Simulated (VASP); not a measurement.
# Zn2SeS (P1) in VASP: notebook

Zn2SeS is run at these levels: PBEsol; tasks: single point.

Everything below comes from runs of VASP 6.6.1. Logs are shortened: lines on timing, memory, paths and dates and some standing lists are left out, and cuts for length are marked.

## Step 1: The cell of the first run

The typed cell holds 8 atoms: a = 3.787 Å, b = 5.356 Å, c = 7.918 Å, α = 90.00°, β = 90.00°, γ = 90.00°.

## Step 2: Single point, PBEsol

File INCAR:

```
SYSTEM = Zn2SeS
ALGO = Normal
EDIFF = 1E-6
ENCUT = 400
GGA = PS
GGA_COMPAT = .FALSE.
ISIF = 2
ISMEAR = 1
LASPH = .TRUE.
LCHARG = .FALSE.
LREAL = .FALSE.
LWAVE = .FALSE.
NBANDS = 46
NELM = 120
PREC = Accurate
SIGMA = 0.05
```

File KPOINTS:

```
k-points
0
G
  4 3 2
  0 0 0
```

File POSCAR:

```
Zn2SeS
1.0
    2.6781340000     -2.6781340000      0.0000000000
    0.0000000000      0.0000000000      5.3562680000
   -5.5987350000     -5.5987350000      0.0000000000
Zn S Se
4 2 2
Direct
    0.9935940000      0.9902500000      0.0213080000
    0.0244750000      0.9913660000      0.5233470000
    0.5049410000      0.4799610000      0.7603320000
    0.4985350000      0.4820580000      0.2643710000
    0.0216910000      0.2592980000      0.7644070000
    0.4904690000      0.7568200000      0.5170660000
    0.0263950000      0.2385830000      0.2562580000
    0.5023130000      0.7516490000      0.9968420000
```

Potentials or basis: VASP PAW PBE potentials, release 64 (Zn, S, Se).

On the command line:

```
cat potpaw_PBE.64/Zn/POTCAR potpaw_PBE.64/S/POTCAR potpaw_PBE.64/Se/POTCAR > POTCAR
mpirun -np 1 vasp_std > vasp.out
```

OUTCAR:

```text
SYSTEM = Zn2SeS
   EDIFF = 1E-6
   ENCUT = 400
   GGA = PS
   ISIF = 2
   ISMEAR = 1
   LASPH = .TRUE.
   LREAL = .FALSE.
   NELM = 120
   PREC = Accurate

 ion  position               nearest neighbor table
   1  0.994  0.990  0.021-   8 2.27   7 2.29   8 2.32   5 2.50
   2  0.024  0.991  0.523-   6 2.17   6 2.38   5 2.39   7 2.50
   3  0.505  0.480  0.760-   5 2.18   5 2.29   8 2.37   6 2.43
   4  0.499  0.482  0.264-   7 2.21   7 2.39   6 2.48   8 2.56
   5  0.022  0.259  0.764-   3 2.18   3 2.29   2 2.39   1 2.50
   6  0.490  0.757  0.517-   2 2.17   2 2.38   3 2.43   4 2.48
   7  0.026  0.239  0.256-   4 2.21   1 2.29   4 2.39   2 2.50
   8  0.502  0.752  0.997-   1 2.27   1 2.32   3 2.37   4 2.56

  LATTYP: Found a simple orthorhombic cell.
 ALAT       =     3.7874534247
 B/A-ratio  =     1.4142135624
 C/A-ratio  =     2.0905357984

  Lattice vectors:

 A1 = (   2.6781340000,  -2.6781340000,   0.0000000000)
 A2 = (   0.0000000000,   0.0000000000,   5.3562680000)
 A3 = (  -5.5987350000,  -5.5987350000,   0.0000000000)

Analysis of symmetry for initial positions (statically):
=====================================================================
 Subroutine PRICEL returns:
 Original cell was already a primitive cell.

 Routine SETGRP: Setting up the symmetry group for a
 simple orthorhombic supercell.

 Subroutine GETGRP returns: Found  1 space group operations
 (whereof  1 operations were pure point group operations)
 out of a pool of  8 trial point group operations.

The static configuration has the point symmetry C_1 .

Analysis of symmetry for dynamics (positions and initial velocities):
=====================================================================
 Subroutine PRICEL returns:
 Original cell was already a primitive cell.

 Routine SETGRP: Setting up the symmetry group for a
 simple orthorhombic supercell.

 Subroutine GETGRP returns: Found  1 space group operations
 (whereof  1 operations were pure point group operations)
 out of a pool of  8 trial point group operations.

The dynamic configuration has the point symmetry C_1 .

 Subroutine INISYM returns: Found  1 space group operations
 (whereof  1 operations are pure point group operations),
 and found     1 'primitive' translations

----------------------------------------------------------------------------------------

                                     Primitive cell

  volume of cell :     160.6255

  direct lattice vectors                    reciprocal lattice vectors
     2.678134000 -2.678134000  0.000000000     0.186697156 -0.186697156  0.000000000
     0.000000000  0.000000000  5.356268000     0.000000000  0.000000000  0.186697156
    -5.598735000 -5.598735000  0.000000000    -0.089305888 -0.089305888  0.000000000

  length of vectors
     3.787453425  5.356268000  7.917806969     0.264029649  0.186697156  0.126297598

  position of ions in fractional coordinates (direct lattice)
     0.993594000  0.990250000  0.021308000
     0.024475000  0.991366000  0.523347000
     0.504941000  0.479961000  0.760332000
     0.498535000  0.482058000  0.264371000
     0.021691000  0.259298000  0.764407000
     0.490469000  0.756820000  0.517066000
     0.026395000  0.238583000  0.256258000
     0.502313000  0.751649000  0.996842000

  ion indices of the primitive-cell ions
   primitive index   ion index
                 1           1
                 2           2
                 3           3
                 4           4
                 5           5
                 6           6
                 7           7
                 8           8

----------------------------------------------------------------------------------------

 KPOINTS: k-points

Automatic generation of k-mesh.
 Grid dimensions read from file:
 generate k-points for:    4    3    2

 Generating k-lattice:

  Cartesian coordinates                     Fractional coordinates (reciprocal lattice)
     0.046674289 -0.046674289  0.000000000     0.250000000  0.000000000  0.000000000
     0.000000000  0.000000000  0.062232385     0.000000000  0.333333333  0.000000000
    -0.044652944 -0.044652944  0.000000000     0.000000000  0.000000000  0.500000000

  Length of vectors
     0.066007412  0.062232385  0.063148799

  Shift w.r.t. Gamma in fractional coordinates (k-lattice)
     0.000000000  0.000000000  0.000000000

 Subroutine IBZKPT returns following result:
 ===========================================

 Found     14 irreducible k-points:

 Following reciprocal coordinates:
            Coordinates               Weight
  0.000000  0.000000  0.000000      1.000000
  0.250000  0.000000  0.000000      2.000000
  0.500000  0.000000  0.000000      1.000000
  0.000000  0.333333  0.000000      2.000000
  0.250000  0.333333  0.000000      2.000000
  0.250000 -0.333333  0.000000      2.000000
  0.500000  0.333333  0.000000      2.000000
  0.000000  0.000000  0.500000      1.000000
  0.250000  0.000000  0.500000      2.000000
  0.500000  0.000000  0.500000      1.000000
  0.000000  0.333333  0.500000      2.000000
  0.250000  0.333333  0.500000      2.000000
  0.250000 -0.333333  0.500000      2.000000
  0.500000  0.333333  0.500000      2.000000
   k-points           NKPTS =     14   k-points in BZ     NKDIM =     14   number of bands    NBANDS=     46
   number of dos      NEDOS =    301   number of ions     NIONS =      8
   total plane-waves  NPLWV =  54432
   dimension x,y,z NGX =    28 NGY =   36 NGZ =   54
   dimension x,y,z NGXF=    56 NGYF=   72 NGZF=  108
   ions per type =               4   2   2
   NGX,Y,Z   is equivalent  to a cutoff of  12.29, 11.17, 11.34 a.u.
   NGXF,Y,Z  is equivalent  to a cutoff of  24.58, 22.35, 22.68 a.u.
 SYSTEM =  Zn2SeS
   PREC   = accura    normal or accurate (medium, high low for compatibility)
   ISTART =      0    job   : 0-new  1-cont  2-samecut
   ICHARG =      2    charge: 1-file 2-atom 10-const
   ISPIN  =      1    spin polarized calculation?
   LNONCOLLINEAR =      F non collinear calculations
   LSORBIT =      F    spin-orbit coupling
   LASPH  =      T    aspherical Exc in radial PAW
   ENCUT  =  400.0 eV  29.40 Ry    5.42 a.u.   6.18  8.73 12.91*2*pi/ulx,y,z
   NELM   =    120;   NELMIN=  2; NELMDL= -5     # of ELM steps
   EDIFF  = 0.1E-05   stopping-criterion for ELM
   LREAL  =      F    real-space projection
   EDIFFG = 0.1E-04   stopping-criterion for IOM
   NSW    =      0    number of steps for IOM
   IBRION =     -1    ionic relax: 0-MD 1-quasi-New 2-CG
   NFREE  =      0    steps in history (QN), initial steepest desc. (CG)
   ISIF   =      2    stress and relaxation
   ISYM   =      2    0-nonsym 1-usesym 2-fastsym
   POTIM  = 0.5000    time-step for ionic-motion
   TEBEG  =    0.0;   TEEND  =   0.0 temperature during run
   PSTRESS=    0.0 pullay stress
   NELECT =      72.0000    total number of electrons
   NUPDOWN=      -1.0000    fix difference up-down
   EMIN   =  10.00;   EMAX   =-10.00  energy-range for DOS
   EFERMI =   0.00;   METHOD = LEGACY
   ISMEAR =     1;   SIGMA  =   0.05  broadening in eV -4-tet -1-fermi 0-gaus
   EFERMI_NEDOS =   21; number of points for ismear=-14 and -15
   IALGO  =     38    algorithm
   IMIX   =      4    mixing-type and parameters
     AMIX     =   0.40;   BMIX     =  1.00
     AMIX_MAG =   1.60;   BMIX_MAG =  1.00
  volume/ion in A,a.u.               =      20.08       135.49
  Fermi-wavevector in a.u.,A,eV,Ry     =   1.252894  2.367625 21.357639  1.569742
  Thomas-Fermi vector in A             =   2.386772
   LORBIT       =      0    0 simple, 1 ext, 2 COOP (PROOUT), +10 PAW based schemes
   GGA     = PS    functional components
   LHFCALC =     F    Hartree Fock is set to
   AEXX    =    0.0000 exact exchange contribution
   IVDW    =     0    specifies the selected vdW correction
   LEPSILON=     F    determine dielectric tensor
   LRPA    =     F    only Hartree local field effects (RPA)
 non-spin polarized calculation
 Methfessel and Paxton  Order N= 1 SIGMA  =   0.05
  energy-cutoff  :      400.00
  volume of cell :      160.63
 maximum number of plane-waves:      2932
 NGX is ok and might be reduce to    28
   NGX = 13   NGY = 17   NGZ = 25

 number of electron      72.0000041 magnetization

 Free energy of the ion-electron system (eV)
  ---------------------------------------------------
  ext. energy  EPLUGINS =         0.00000000
  ---------------------------------------------------
  free energy    TOTEN  =       -27.80813369 eV

  energy without entropy =      -27.80826285  energy(sigma->0) =      -27.80817675

 E-fermi :   2.3706     XC(G=0):  -9.9307

 val. band max:        2.3287873758   @ k =   0.0000   0.0000   0.0000
 cond. band min:       4.0396165571   @ k =   0.0000   0.0000   0.0000
 fundamental gap:      1.7108291813
 Fermi energy:         2.3706410233

 k-point     1 :       0.0000    0.0000    0.0000
  band No.  band energies     occupation
      1     -11.4881      2.00000
      2     -10.6765      2.00000
      3     -10.3966      2.00000
      4      -9.9599      2.00000
      5      -4.7019      2.00000
      6      -4.6321      2.00000
[... 38 lines left out ...]
     45       8.7068      0.00000
     46       8.7810      0.00000

 k-point     2 :       0.2500    0.0000    0.0000
  band No.  band energies     occupation
      1     -11.1684      2.00000
      2     -10.4935      2.00000
      3     -10.2036      2.00000
      4      -9.9161      2.00000
      5      -4.6853      2.00000
      6      -4.5932      2.00000
[... 38 lines left out ...]
     45       8.4700      0.00000
     46       9.4459      0.00000

 k-point     3 :       0.5000    0.0000    0.0000
  band No.  band energies     occupation
      1     -10.6854      2.00000
      2     -10.3707      2.00000
      3     -10.0271      2.00000
      4      -9.8899      2.00000
      5      -4.6390      2.00000
      6      -4.6027      2.00000
[... 528 lines left out ...]
     45       8.7921      0.00000
     46       9.0670      0.00000

 k-point    14 :       0.5000    0.3333    0.5000
  band No.  band energies     occupation
      1     -10.6365      2.00000
      2     -10.3183      2.00000
      3     -10.0507      2.00000
      4      -9.9277      2.00000
      5      -4.5690      2.00000
      6      -4.5015      2.00000
[... 38 lines left out ...]
     45       9.8349      0.00000
     46      10.0215      0.00000

------------------------ aborting loop because EDIFF is reached ----------------------------------------

  FORCE on cell =-STRESS in cart. coord.  units (eV):
  Direction    XX          YY          ZZ          XY          YZ          ZX
  --------------------------------------------------------------------------------------
  -------------------------------------------------------------------------------------
  Total        4.4458280      4.8092832      4.7286691     -5.6144746     -2.3333042     -0.3296058
  in kB       44.3454157     47.9707409     47.1666464    -56.0022138    -23.2738074     -3.2876908
  external PRESSURE =      46.4942677 kB  Pullay stress =       0.0000000 kB

 VOLUME and BASIS-vectors are now :
 -----------------------------------------------------------------------------
  energy-cutoff  :      400.00
  volume of cell :      160.63
      direct lattice vectors                 reciprocal lattice vectors
     2.678134000 -2.678134000  0.000000000     0.186697156 -0.186697156  0.000000000
     0.000000000  0.000000000  5.356268000     0.000000000  0.000000000  0.186697156
    -5.598735000 -5.598735000  0.000000000    -0.089305888 -0.089305888  0.000000000

 POSITION                                       TOTAL-FORCE (eV/Angst)
 -----------------------------------------------------------------------------------
      2.54168     -2.78028      5.30404         1.050868      0.543429      0.623816
     -2.86453     -2.99563      5.31002        -0.921144      0.578916      0.529666
     -2.90460     -5.60920      2.57080         0.912049     -0.004774      0.603786
     -0.14500     -2.81529      2.58203         0.730468     -0.954222      1.744384
     -4.22162     -4.33780      1.38887        -0.503786      0.689658     -1.105676
     -1.58137     -4.20846      4.05373         1.138552     -0.680169     -1.095584
     -1.36403     -1.50541      1.27791        -1.712504      0.177271     -0.379506
     -4.23579     -6.92632      4.02603        -0.694502     -0.350110     -0.920887
 -----------------------------------------------------------------------------------
    total drift:                               -0.001281     -0.000675      0.000406

  FREE ENERGIE OF THE ION-ELECTRON SYSTEM (eV)
  ---------------------------------------------------
  free  energy   TOTEN  =       -27.8081336932 eV

  energy  without entropy=      -27.8082628527  energy(sigma->0) =      -27.80817675
```

Run time: 91 s. Hardware: 1 thread of Intel Xeon 8481C, shared host; peak memory 0.25 GiB.

Results:

```
Free energy            : -27.8081 eV
Pressure               : 4.6 GPa
Largest force          : 2.118 eV/Å
Band gap on the k mesh : 1.71 eV
```

Forces in eV/Å, atoms in the order of the input:
```
Zn   1.051  0.543  0.624
Zn  -0.921  0.579  0.530
Zn   0.912 -0.005  0.604
Zn   0.730 -0.954  1.744
S   -0.504  0.690 -1.106
S    1.139 -0.680 -1.096
Se  -1.713  0.177 -0.380
Se  -0.695 -0.350 -0.921
```

Levels at points of the mesh, in eV from the valence-band top:
```
           k point  band 33  band 34  band 35  band 36  band 37  band 38  band 39  band 40
(0.00, 0.00, 0.00)    -1.09    -0.14    -0.08     0.00     1.71     2.70     3.43     4.40
(0.50, 0.00, 0.00)    -2.40    -2.36    -1.29    -0.97     2.70     2.95     3.47     3.72
(0.00, 0.00, 0.50)    -1.18    -0.89    -0.54    -0.17     3.41     3.51     3.62     3.66
(0.50, 0.00, 0.50)    -2.26    -2.08    -2.01    -1.81     3.76     3.85     4.01     4.24
```

Caveat: the cell stands under pressure; the PAW data sets were made with another functional, which shifts forces and pressure a little.

[end of part 1 of 2]
